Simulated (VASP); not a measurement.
WSe2, 3 atoms in the cell. The cell holds a slab with vacuum, 3 atoms: a = 3.270 Å, b = 3.173 Å, c = 16.661 Å, α = 90.00°, β = 90.00°, γ = 121.02°.  This cell differs from its parent crystal: strain -0.0400 x Voigt [0, 1, 0, 0, 0, 0].

```yaml
Program: VASP 6.6.1
Task: single point
Functional: PBEsol
Potentials_or_basis: VASP PAW PBE potentials, release 64 (W_sv, Se)
Cutoff: 520 eV
k_mesh: 12 × 12 × 2
Occupations: gaussian, width 0.05 eV
Spin: no spin polarisation
Dipole_correction: no
Further_INCAR_settings: ALGO = Normal; EDIFF = 1e-06; NBANDS = 20
```

Potentials or basis: VASP PAW PBE potentials, release 64 (W_sv, Se).

Run with:

```sh
$ cat potpaw_PBE.64/W_sv/POTCAR potpaw_PBE.64/Se/POTCAR > POTCAR
$ mpirun -np 1 vasp_std > vasp.out
```

Hardware: 1 thread of Intel Xeon 8259CL, with other jobs on the host.

**Question.** How long does it take, and how much memory?

**Answer.** Run time: 9.5 min on 1 thread of Intel Xeon 8259CL, on a shared host, peak memory 0.42 GiB. Counts: scf iterations 20, k points 86.
